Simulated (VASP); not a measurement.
Runs of VASP 6.6.1 on Cr. The structure is that of space group Fm-3m (No. 225), or close to it. The cells are those of the table. This isn't the form of Cr at room conditions, which is bcc.

```tsv
cell	gap on the mesh (eV)	pressure (GPa)
a = 2.562 Å, angles 60.0°, 1 atom	none	-0.7
a = 2.579 Å, angles 60.0°, 1 atom	none	-5.2
a = 2.545 Å, angles 60.0°, 1 atom	none	(a)
a = 2.596 Å, angles 60.0°, 1 atom	none	-9.2
```

Alike in all rows: task single point; level PBE; potentials or basis VASP PAW PBE potentials, release 64 (Cr_pv); no spin polarisation; k mesh 52 × 52 × 52; cutoff (eV) 500; smearing fermi-dirac 0.0612256 eV.

**Question.** Estimate the missing entries.

**Answer.** (a) 4.2.

Caveats: the run has no spin polarisation; the cell stands under tension (at least some runs); the cell stands under pressure (at least some runs).

A gap of «none» marks levels without a gap at the run's occupations.

Run times: 4 timed runs behind this (PBE single point) needed 4.3 to 6.4 min of wall time each, on one MPI rank of AMD EPYC 9R14 (Zen 4) or virtual AMD Turin. Launch command: `mpirun -np 1 vasp_std > vasp.out`. The hosts were shared with other jobs.
